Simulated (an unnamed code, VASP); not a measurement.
**Two plane-wave programs on IrS**

```
CELL_PARAMETERS angstrom
0.00000 2.47681 2.47681
2.47681 0.00000 2.47681
2.47681 2.47681 0.00000
ATOMIC_POSITIONS crystal
Ir 0.50000 0.50000 0.50000
S 0.00000 0.00000 0.00000
```

Alike in both runs: task single point; functional r2SCAN; k mesh 12 × 12 × 12; occupations gaussian, width 0.05 eV; no spin polarisation.

```csv
,VASP,unnamed code
version,VASP 6.6.1,unnamed code
potentials or method,"VASP PAW PBE potentials, release 64 (Ir_sv_GW, S)","scalar-relativistic, plane waves, PAW"
plane-wave cutoff (eV),620,500
valence electrons in the cell,23,23
```

```tsv
	VASP	unnamed code	unnamed code less VASP
gap on the k mesh at the Fermi level (eV)	none	none	-
pressure (GPa)	-4.4	-3.7	+0.66
```

VASP's potentials were made for PBE, not for r2SCAN. A gap of «none» marks a metal or a gap that the smearing closes.

Neither program's run includes spin-orbit coupling.

Run times:

- unnamed code: 2.7 s of wall time on 2 threads of an Arm Neoverse V2, started by `dft run input.yaml --threads 2 --pin off --max-ram 2662MiB --backend cpu --events-out ev --progress --plain --runs-dir out`.

Each time is that of a single run on a shared host, so it is rough. A time includes anything else that the run computed. The unnamed code was a development build.
